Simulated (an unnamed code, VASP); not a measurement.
**One calculation of SrNiPt3, two programs**

```
Sr Ni Pt
1.0
     4.21061    0.00000    0.00000
     0.00000    4.21061    0.00000
     0.00000    0.00000    4.26338
Sr Ni Pt
1 1 3
Direct
  0.00000 0.00000 0.00000
  0.50000 0.50000 0.51500
  0.50000 0.50000 0.97500
  0.00000 0.50000 0.48500
  0.50000 0.00000 0.48500
```

Alike in both runs: task relaxation of cell and atoms; functional PBE; k mesh 4 × 4 × 4; occupations gaussian, width 0.1 eV; collinear spin.

```csv
,VASP,unnamed code
version,VASP 6.6.1,unnamed code
potentials or method,"VASP PAW PBE potentials, release 64 (Sr_sv, Ni, Pt), cutoff 600 eV","scalar-relativistic, plane waves, PAW"
valence electrons in the cell,50,82
```

The unnamed code gave:

* gap on the k mesh at the Fermi level, each at its own relaxed structure (eV): none
* net moment per atom (μB): 0.00
* relaxed volume (Å³/atom): 19.49
* relaxed length of the cell vector where the two differ most in proportion (Å): 5.037

Question: What did VASP give for the same quantities?

Answer: gap on the k mesh at the Fermi level, each at its own relaxed structure (eV): none; net moment per atom (μB): 0.00; relaxed volume (Å³/atom): 19.45; relaxed length of the cell vector where the two differ most in proportion (Å): 5.069.

A gap of «none» marks a metal or a gap that the smearing closes. VASP's potentials hold 50 valence electrons a cell and the unnamed code's 82, so a difference there can come from the potentials and not from the codes. The unnamed code's warnings: seeded moment not kept.

The k mesh is coarse, so the values compare programs but aren't converged. Spin-orbit coupling is off throughout. Noted on VASP's run: the volume moved by over 15 %.

How long it took:

- unnamed code: 258 s of wall time on 1 thread of an Intel Xeon Platinum 8259CL (Skylake/Cascade Lake), started by `dft run input.yaml --threads 1 --pin off --max-ram 2560MiB --backend cpu --events-out ev --progress --plain --runs-dir out`.

Each run was timed once on a host shared with other jobs, which can slow it. The unnamed code's time covers its whole relaxation, of 13 steps. The unnamed code was a development build. These times show the scale of the cost.
